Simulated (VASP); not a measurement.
Set up this calculation in VASP 6.6.1, as the native input.

```
Task                   : single point
Functional             : PBE
Potentials or basis    : VASP PAW PBE potentials, release 64 (Fe)
Cutoff                 : 600 eV
k mesh                 : 10 × 10 × 10
Occupations            : gaussian, width 0.05 eV
Spin                   : collinear spin, ferromagnetic start
Starting moments       : [2.4] μB
Dipole correction      : no
Further INCAR settings : ALGO = Normal; EDIFF = 1e-06; NBANDS = 14
```

The structure of Fe lies in POSCAR:

```
Fe
1.0
   -1.4143928708      1.4143928708      1.4143928708
    1.4143928708     -1.4143928708      1.4143928708
    1.4143928708      1.4143928708     -1.4143928708
Fe
1
Direct
    0.0000000000      0.0000000000      0.0000000000
```

One way to write it, as run:

INCAR

```
SYSTEM = Fe
PREC = Accurate
ENCUT = 600
EDIFF = 1E-6
ISMEAR = 0
SIGMA = 0.05
LREAL = .FALSE.
LASPH = .TRUE.
NELM = 200
ALGO = Normal
ISIF = 2
LWAVE = .FALSE.
LCHARG = .FALSE.
ISPIN = 2
MAGMOM = 2.4
LORBIT = 11
LMAXMIX = 4
GGA = PE
NBANDS = 14
GGA_COMPAT = .FALSE.
```

KPOINTS

```
Automatic mesh
0
G
  10 10 10
  0 0 0
```

Potentials or basis: VASP PAW PBE potentials, release 64 (Fe).

The run is started by

```console
$ cat potpaw_PBE.64/Fe/POTCAR > POTCAR
$ mpirun -np 1 vasp_std > vasp.out
```

It gave:

```json
{
 "Pressure": "-0.6 GPa",
 "Net moment": "2.13 μB per cell",
 "Site moments": "Fe +2.13 μB",
 "Valence electrons inside the program's atomic spheres": "Fe 7.28"
}
```

It took 14 s on 1 thread of Intel Xeon 8481C (shared host), peak memory 0.14 GiB.
